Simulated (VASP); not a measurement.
# SnTe (Fm-3m) in VASP: a series of runs

Runs on SnTe. Level: LDA. Tasks: single point.

All numbers are computed with VASP 6.6.1; they aren't measurements. Logs are shortened: lines on timing, memory, paths and dates and some standing lists are left out, and cuts for length are marked.

## 1. The cell of the first run

The structure is cubic, space group Fm-3m (No. 225). Conventional cell: a = 6.236 Å, b = 6.236 Å, c = 6.236 Å, α = 90.00°, β = 90.00°, γ = 90.00°. Within 4.1 Å of Sn (site symmetry m-3m) lie 6 Te at 3.12 Å. Within 4.1 Å of Te (site symmetry m-3m) lie 6 Sn at 3.12 Å.

## 2. Single point, LDA

Contents of INCAR:

```
SYSTEM = SnTe
PREC     = Accurate       ! precision mode
ENCUT    = 500            ! plane-wave cutoff, eV
EDIFF    = 1E-6           ! SCF threshold, eV
ISMEAR   = 0              ! smearing method
SIGMA    = 0.01           ! smearing width, eV
LREAL    = .FALSE.        ! projectors in reciprocal space
LASPH    = .TRUE.         ! aspherical terms in the spheres
NELM     = 120            ! most SCF steps
ALGO     = Normal         ! electronic algorithm
ISIF     = 2              ! what is computed and relaxed
LWAVE    = .FALSE.        ! write WAVECAR
LCHARG   = .FALSE.        ! write CHGCAR
GGA      = CA             ! functional
NBANDS   = 17             ! bands
GGA_COMPAT= .FALSE.
```

Contents of KPOINTS:

```
Automatic mesh
0
G
  8 8 8
  0 0 0
```

Contents of POSCAR:

```
SnTe
1.0
    0.0000000000      3.1179984833      3.1179984833
    3.1179984833      0.0000000000      3.1179984833
    3.1179984833      3.1179984833      0.0000000000
Sn Te
1 1
Direct
    0.0000000000      0.0000000000      0.0000000000
    0.5000000000      0.5000000000      0.5000000000
```

Potentials or basis: VASP PAW LDA potentials, release 64 (Sn_d, Te).

On the command line:

```console
$ cat potpaw_LDA.64/Sn_d/POTCAR potpaw_LDA.64/Te/POTCAR > POTCAR
$ mpirun -np 1 vasp_std > vasp.out
```

OUTCAR:

```text
SYSTEM = SnTe
   PREC = Accurate
   ENCUT = 500
   EDIFF = 1E-6
   ISMEAR = 0
   LREAL = .FALSE.
   LASPH = .TRUE.
   NELM = 120
   ISIF = 2
   GGA = CA

 ion  position               nearest neighbor table
   1  0.000  0.000  0.000-   2 3.12   2 3.12   2 3.12   2 3.12   2 3.12   2 3.12
   2  0.500  0.500  0.500-   1 3.12   1 3.12   1 3.12   1 3.12   1 3.12   1 3.12

  LATTYP: Found a face centered cubic cell.
 ALAT       =     6.2359969666

  Lattice vectors:

 A1 = (   0.0000000000,   3.1179984833,   3.1179984833)
 A2 = (   3.1179984833,   0.0000000000,   3.1179984833)
 A3 = (   3.1179984833,   3.1179984833,   0.0000000000)

Analysis of symmetry for initial positions (statically):
=====================================================================
 Subroutine PRICEL returns:
 Original cell was already a primitive cell.

 Routine SETGRP: Setting up the symmetry group for a
 face centered cubic supercell.

 Subroutine GETGRP returns: Found 48 space group operations
 (whereof 48 operations were pure point group operations)
 out of a pool of 48 trial point group operations.

The static configuration has the point symmetry O_h .

Analysis of symmetry for dynamics (positions and initial velocities):
=====================================================================
 Subroutine PRICEL returns:
 Original cell was already a primitive cell.

 Routine SETGRP: Setting up the symmetry group for a
 face centered cubic supercell.

 Subroutine GETGRP returns: Found 48 space group operations
 (whereof 48 operations were pure point group operations)
 out of a pool of 48 trial point group operations.

The dynamic configuration has the point symmetry O_h .

 Subroutine INISYM returns: Found 48 space group operations
 (whereof 48 operations are pure point group operations),
 and found     1 'primitive' translations

----------------------------------------------------------------------------------------

                                     Primitive cell

  volume of cell :      60.6258

  direct lattice vectors                    reciprocal lattice vectors
     0.000000000  3.117998483  3.117998483    -0.160359283  0.160359283  0.160359283
     3.117998483  0.000000000  3.117998483     0.160359283 -0.160359283  0.160359283
     3.117998483  3.117998483  0.000000000     0.160359283  0.160359283 -0.160359283

  length of vectors
     4.409515743  4.409515743  4.409515743     0.277750425  0.277750425  0.277750425

  position of ions in fractional coordinates (direct lattice)
     0.000000000  0.000000000  0.000000000
     0.500000000  0.500000000  0.500000000

  ion indices of the primitive-cell ions
   primitive index   ion index
                 1           1
                 2           2

----------------------------------------------------------------------------------------

 KPOINTS: Automatic mesh

Automatic generation of k-mesh.
 Grid dimensions read from file:
 generate k-points for:    8    8    8

 Generating k-lattice:

  Cartesian coordinates                     Fractional coordinates (reciprocal lattice)
    -0.020044910  0.020044910  0.020044910     0.125000000  0.000000000  0.000000000
     0.020044910 -0.020044910  0.020044910     0.000000000  0.125000000  0.000000000
     0.020044910  0.020044910 -0.020044910     0.000000000  0.000000000  0.125000000

  Length of vectors
     0.034718803  0.034718803  0.034718803

  Shift w.r.t. Gamma in fractional coordinates (k-lattice)
     0.000000000  0.000000000  0.000000000

 Subroutine IBZKPT returns following result:
 ===========================================

 Found     29 irreducible k-points:

 Following reciprocal coordinates:
            Coordinates               Weight
  0.000000  0.000000  0.000000      1.000000
  0.125000  0.000000  0.000000      8.000000
  0.250000  0.000000  0.000000      8.000000
  0.375000  0.000000  0.000000      8.000000
  0.500000  0.000000  0.000000      4.000000
  0.125000  0.125000  0.000000      6.000000
[... 16 lines left out ...]
  0.500000  0.250000  0.125000     48.000000
 -0.375000  0.250000  0.125000     24.000000
 [... further k-points ...]
   k-points           NKPTS =     29   k-points in BZ     NKDIM =     29   number of bands    NBANDS=     17
   number of dos      NEDOS =    301   number of ions     NIONS =      2
   total plane-waves  NPLWV =  32768
   dimension x,y,z NGX =    32 NGY =   32 NGZ =   32
   dimension x,y,z NGXF=    64 NGYF=   64 NGZF=   64
   ions per type =               1   1
   NGX,Y,Z   is equivalent  to a cutoff of  12.06, 12.06, 12.06 a.u.
   NGXF,Y,Z  is equivalent  to a cutoff of  24.13, 24.13, 24.13 a.u.
 SYSTEM =  SnTe
   PREC   = accura    normal or accurate (medium, high low for compatibility)
   ISTART =      0    job   : 0-new  1-cont  2-samecut
   ICHARG =      2    charge: 1-file 2-atom 10-const
   ISPIN  =      1    spin polarized calculation?
   LNONCOLLINEAR =      F non collinear calculations
   LSORBIT =      F    spin-orbit coupling
   LASPH  =      T    aspherical Exc in radial PAW
   ENCUT  =  500.0 eV  36.75 Ry    6.06 a.u.   8.04  8.04  8.04*2*pi/ulx,y,z
   NELM   =    120;   NELMIN=  2; NELMDL= -5     # of ELM steps
   EDIFF  = 0.1E-05   stopping-criterion for ELM
   LREAL  =      F    real-space projection
   EDIFFG = 0.1E-04   stopping-criterion for IOM
   NSW    =      0    number of steps for IOM
   IBRION =     -1    ionic relax: 0-MD 1-quasi-New 2-CG
   NFREE  =      0    steps in history (QN), initial steepest desc. (CG)
   ISIF   =      2    stress and relaxation
   ISYM   =      2    0-nonsym 1-usesym 2-fastsym
   POTIM  = 0.5000    time-step for ionic-motion
   TEBEG  =    0.0;   TEEND  =   0.0 temperature during run
   PSTRESS=    0.0 pullay stress
   NELECT =      20.0000    total number of electrons
   NUPDOWN=      -1.0000    fix difference up-down
   EMIN   =  10.00;   EMAX   =-10.00  energy-range for DOS
   EFERMI =   0.00;   METHOD = LEGACY
   ISMEAR =     0;   SIGMA  =   0.01  broadening in eV -4-tet -1-fermi 0-gaus
   EFERMI_NEDOS =   21; number of points for ismear=-14 and -15
   IALGO  =     38    algorithm
   IMIX   =      4    mixing-type and parameters
     AMIX     =   0.40;   BMIX     =  1.00
     AMIX_MAG =   1.60;   BMIX_MAG =  1.00
  volume/ion in A,a.u.               =      30.31       204.56
  Fermi-wavevector in a.u.,A,eV,Ry     =   1.131181  2.137623 17.409626  1.279571
  Thomas-Fermi vector in A             =   2.267880
   LORBIT       =      0    0 simple, 1 ext, 2 COOP (PROOUT), +10 PAW based schemes
   GGA     = CA    functional components
   LHFCALC =     F    Hartree Fock is set to
   AEXX    =    0.0000 exact exchange contribution
   IVDW    =     0    specifies the selected vdW correction
   LEPSILON=     F    determine dielectric tensor
   LRPA    =     F    only Hartree local field effects (RPA)
 non-spin polarized calculation
 Gauss-broadening in eV      SIGMA  =   0.01
  energy-cutoff  :      500.00
  volume of cell :       60.63
 maximum number of plane-waves:      1572
   NGX = 17   NGY = 17   NGZ = 17

 number of electron      20.0000007 magnetization

 Free energy of the ion-electron system (eV)
  ---------------------------------------------------
  ext. energy  EPLUGINS =         0.00000000
  ---------------------------------------------------
  free energy    TOTEN  =        -8.83104493 eV

  energy without entropy =       -8.83104493  energy(sigma->0) =       -8.83104493

 E-fermi :   7.1513     XC(G=0):  -9.8780

 val. band max:        7.0686389898   @ k =   0.5000   0.0000   0.0000
 cond. band min:       7.2790886071   @ k =   0.5000   0.0000   0.0000
 fundamental gap:      0.2104496173
 Fermi energy:         7.1513102557

 k-point     1 :       0.0000    0.0000    0.0000
  band No.  band energies     occupation
      1     -14.6744      2.00000
      2     -14.6744      2.00000
      3     -14.6633      2.00000
      4     -14.6633      2.00000
      5     -14.6633      2.00000
      6      -5.9158      2.00000
[... 9 lines left out ...]
     16      11.8607      0.00000
     17      13.8190      0.00000

 k-point     2 :       0.1250    0.0000    0.0000
  band No.  band energies     occupation
      1     -14.6752      2.00000
      2     -14.6752      2.00000
      3     -14.6630      2.00000
      4     -14.6623      2.00000
      5     -14.6623      2.00000
      6      -5.7778      2.00000
[... 9 lines left out ...]
     16      12.1891      0.00000
     17      14.9544      0.00000

 k-point     3 :       0.2500    0.0000    0.0000
  band No.  band energies     occupation
      1     -14.6773      2.00000
      2     -14.6773      2.00000
      3     -14.6624      2.00000
      4     -14.6596      2.00000
      5     -14.6596      2.00000
      6      -5.3879      2.00000
[... 9 lines left out ...]
     16      13.0937      0.00000
     17      17.0490      0.00000

 k-point     4 :       0.3750    0.0000    0.0000
  band No.  band energies     occupation
      1     -14.6796      2.00000
      2     -14.6796      2.00000
      3     -14.6618      2.00000
      4     -14.6566      2.00000
      5     -14.6566      2.00000
      6      -4.8577      2.00000
[... 9 lines left out ...]
     16      14.4939      0.00000
     17      17.5410      0.00000
[... 343 lines left out ...]
      1     -14.6829      2.00000
      2     -14.6744      2.00000
      3     -14.6637      2.00000
      4     -14.6573      2.00000
      5     -14.6569      2.00000
      6      -5.0693      2.00000
[... 9 lines left out ...]
     16      15.3036      0.00000
     17      15.4722      0.00000

 k-point    23 :       0.5000    0.2500    0.1250
  band No.  band energies     occupation
      1     -14.6845      2.00000
      2     -14.6763      2.00000
      3     -14.6618      2.00000
      4     -14.6566      2.00000
      5     -14.6547      2.00000
      6      -4.6041      2.00000
[... 9 lines left out ...]
     16      15.4376      0.00000
     17      16.8212      0.00000

 k-point    24 :      -0.3750    0.2500    0.1250
  band No.  band energies     occupation
      1     -14.6848      2.00000
      2     -14.6775      2.00000
      3     -14.6600      2.00000
      4     -14.6575      2.00000
      5     -14.6537      2.00000
      6      -4.3525      2.00000
[... 9 lines left out ...]
     16      16.5663      0.00000
     17      16.6783      0.00000

 [... further k-points ...]

------------------------ aborting loop because EDIFF is reached ----------------------------------------

  FORCE on cell =-STRESS in cart. coord.  units (eV):
  Direction    XX          YY          ZZ          XY          YZ          ZX
  --------------------------------------------------------------------------------------
  -------------------------------------------------------------------------------------
  Total        0.0179826      0.0179826      0.0179826     -0.0000000     -0.0000000      0.0000000
  in kB        0.4752327      0.4752327      0.4752327     -0.0000000     -0.0000000      0.0000000
  external PRESSURE =       0.4752327 kB  Pullay stress =       0.0000000 kB

 VOLUME and BASIS-vectors are now :
 -----------------------------------------------------------------------------
  energy-cutoff  :      500.00
  volume of cell :       60.63
      direct lattice vectors                 reciprocal lattice vectors
     0.000000000  3.117998483  3.117998483    -0.160359283  0.160359283  0.160359283
     3.117998483  0.000000000  3.117998483     0.160359283 -0.160359283  0.160359283
     3.117998483  3.117998483  0.000000000     0.160359283  0.160359283 -0.160359283

 POSITION                                       TOTAL-FORCE (eV/Angst)
 -----------------------------------------------------------------------------------
      0.00000      0.00000      0.00000         0.000000     -0.000000      0.000000
      3.11800      3.11800      3.11800        -0.000000      0.000000     -0.000000
 -----------------------------------------------------------------------------------
    total drift:                                0.000000     -0.000000     -0.000000

  FREE ENERGIE OF THE ION-ELECTRON SYSTEM (eV)
  ---------------------------------------------------
  free  energy   TOTEN  =        -8.8310449266 eV

  energy  without entropy=       -8.8310449266  energy(sigma->0) =       -8.83104493
```

Wall time 19 s (1 thread of Intel Xeon 8481C, shared host); peak memory 0.17 GiB.

Results:

```
Free energy            : -8.8310 eV
Pressure               : 0.0 GPa
Band gap on the k mesh : 0.21 eV
```

Caveat: semilocal functionals underestimate gaps, and a narrow one can read as zero; spin-orbit coupling is left out, which moves the levels of the heavy elements.

## 3. Single point, LDA

This run uses another cell than the first one, of 31.55 Å³/atom.

INCAR, as its differences from that of step 2:

```diff
@@ -5,3 +5,3 @@
 ISMEAR   = 0              ! smearing method
-SIGMA    = 0.01           ! smearing width, eV
+SIGMA    = 0.1            ! smearing width, eV
 LREAL    = .FALSE.        ! projectors in reciprocal space
@@ -12,4 +12,6 @@
 LWAVE    = .FALSE.        ! write WAVECAR
-LCHARG   = .FALSE.        ! write CHGCAR
+LCHARG   = .TRUE.         ! write CHGCAR
 GGA      = CA             ! functional
+LELF     = .TRUE.         ! ELF
+LVHAR    = .TRUE.       
 NBANDS   = 17             ! bands
```

Contents of KPOINTS:

```
regular mesh
0
G
  6 6 6
  0 0 0
```

Contents of POSCAR:

```
SnTe
1.0
    0.0000000000      3.1600000000      3.1600000000
    3.1600000000      0.0000000000      3.1600000000
    3.1600000000      3.1600000000      0.0000000000
Sn Te
1 1
Direct
    0.0000000000      0.0000000000      0.0000000000
    0.5000000000      0.5000000000      0.5000000000
```

Potentials or basis: VASP PAW LDA potentials, release 64 (Sn_d, Te).

On the command line:

```console
$ cat potpaw_LDA.64/Sn_d/POTCAR potpaw_LDA.64/Te/POTCAR > POTCAR
$ mpirun -np 1 vasp_std > vasp.out
```

Run time: 19 s. Hardware: 1 thread of Intel Xeon 8481C, shared host; peak memory 0.17 GiB.

It converged, with:

| Property | Result |
| --- | --- |
| Free energy | -8.8204 eV |
| Pressure | -1.8 GPa |
| Band gap on the k mesh | 0.09 eV |

Levels at points of the mesh, in eV from the valence-band top:
| k point | band 6 | band 7 | band 8 | band 9 | band 10 | band 11 | band 12 | band 13 | band 14 | band 15 |
| --- | --- | --- | --- | --- | --- | --- | --- | --- | --- | --- |
| (0.00, 0.00, 0.00) | -12.71 | -4.78 | -2.05 | -2.05 | -2.05 | 3.31 | 3.31 | 3.31 | 4.84 | 4.84 |
| (0.50, 0.00, 0.00) | -11.45 | -8.29 | -1.70 | -1.70 | 0.00 | 0.09 | 0.40 | 0.40 | 7.75 | 8.71 |
| (0.50, 0.50, 0.00) | -11.16 | -6.50 | -5.46 | -3.64 | -3.64 | 2.26 | 4.86 | 4.86 | 6.28 | 9.06 |

Caveat: semilocal functionals underestimate gaps, and a narrow one can read as zero; spin-orbit coupling is left out, which moves the levels of the heavy elements.
